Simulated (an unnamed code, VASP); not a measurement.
**SnSe2: VASP beside the unnamed code**

The input POSCAR:

```
SnSe2
1.0
    4.0164067969      0.0000000000      0.0000000000
   -2.0082033984      3.4783103181      0.0000000000
    0.0000000000      0.0000000000      5.8873562437
Sn Se
1 2
Direct
    0.0000000000      0.0000000000      0.0000000000
    0.3333333333      0.6666666667      0.2567947464
    0.6666666667      0.3333333333      0.7432052536
```

File INCAR.step1:

```
SYSTEM = SnSe2
PREC     = Accurate       ! precision mode
ENCUT    = 520            ! plane-wave cutoff, eV
ISMEAR   = -1             ! smearing method
SIGMA    = 0.02           ! smearing width, eV
LREAL    = .False.        ! projectors in reciprocal space
LASPH    = .True.         ! aspherical terms in the spheres
NELM     = 80             ! most SCF steps
NBANDS   = 20             ! bands
GGA      = PE             ! functional
ALGO     = Normal         ! electronic algorithm
EDIFF    = 1E-4           ! SCF threshold, eV
LWAVE    = .True.         ! write WAVECAR
LCHARG   = .False.        ! write CHGCAR
```

Contents of INCAR.step2:

```
SYSTEM = SnSe2
PREC     = Accurate       ! precision mode
ENCUT    = 520            ! plane-wave cutoff, eV
EDIFF    = 1E-6           ! SCF threshold, eV
ISMEAR   = -1             ! smearing method
SIGMA    = 0.02           ! smearing width, eV
LREAL    = .False.        ! projectors in reciprocal space
LASPH    = .True.         ! aspherical terms in the spheres
NELM     = 80             ! most SCF steps
ALGO     = Normal         ! electronic algorithm
ISIF     = 2              ! what is computed and relaxed
LWAVE    = .False.        ! write WAVECAR
LCHARG   = .False.        ! write CHGCAR
METAGGA  = R2SCAN         ! meta-GGA
LMIXTAU  = .True.       
NBANDS   = 20             ! bands
ISTART   = 1
```

File KPOINTS:

```
Automatic mesh
0
Gamma
  12 12 4
  0 0 0
```

Input for the unnamed code:

```yaml
crystal:
  lattice:
    - [4.0164067969, 0.0, 0.0]
    - [-2.0082033984, 3.4783103181, 0.0]
    - [0.0, 0.0, 5.8873562437]
  atoms:
    - { symbol: Sn, position: [0.0, 0.0, 0.0] }
    - { symbol: Se, position: [0.3333333333, 0.6666666667, 0.2567947464] }
    - { symbol: Se, position: [0.6666666667, 0.3333333333, 0.7432052536] }
kpoints:
  mp_grid: { grid: [12, 12, 4] }
  band_path:
    path:
      - [0.0, 0.0, 0.0]
      - [0.5, 0.0, 0.0]
      - [0.3333333333, 0.3333333333, 0.0]
      - [0.0, 0.0, 0.5]
      - [0.5, 0.0, 0.5]
      - [0.3333333333, 0.3333333333, 0.5]
      - [-0.080729, 0.039062, 0.0]
    npoints: 1
hamiltonian:
  xc: r2scan
scf:
  occupations: { method: fermi_dirac, width: 0.02 }
  n_extra_bands: 4
output:
  forces: true
  stress: true
  eigenvalues: true
  write_density: true
  write_potential: true
  elf: true
  volumetric_format: npy
```

Change from the starting cell: epitaxial_xy strain +5.0%.

Alike in both runs: task single point; functional r2SCAN; k mesh 12 × 12 × 4; occupations fermi-dirac, width 0.02 eV; no spin polarisation.

|  | VASP | unnamed code |
| --- | --- | --- |
| version | VASP 6.6.1 | unnamed code |
| potentials or method | VASP PAW PBE potentials, release 64 (Sn_d, Se) | plane waves, PAW |
| plane-wave cutoff (eV) | 520 | 500 |
| valence electrons in the cell | 26 | 46 |

The unnamed code gave:

- pressure (GPa): -2.5
- traceless stress, the component that is largest in VASP (GPa): 3.42
- rms of the force components (eV/Å): 0.009

**Question.** Which values does VASP return?

**Answer.** Pressure (GPa): -2.5; traceless stress, the component that is largest in VASP (GPa): 3.41; rms of the force components (eV/Å): 0.005.

VASP's potentials were made for PBE, not for r2SCAN. Atom by atom the forces differ by 0.004 eV/Å (rms over components). With one functional, cell and mesh, what is left measures potentials, basis and numerics. VASP's potentials hold 26 valence electrons a cell and the unnamed code's 46, so a difference there can come from the potentials and not from the codes.

Cost of the runs:

|  | VASP | unnamed code |
| --- | --- | --- |
| wall time | not given | 15 s |
| run on | 1 core | 2 threads |
| processor | Intel Xeon 6975P-C (Granite Rapids) | Arm Neoverse V1 |
| launch command | `mpirun -np 1 vasp_std > vasp.out` | `dft run input.yaml --threads 2 --pin off --max-ram 2211MiB --backend cpu --events-out ev --progress --plain --runs-dir out` |

Each run was timed once on a shared host, so it is rough. A time includes anything else that the run computed. The unnamed code was a development build. These times show the scale of the cost.
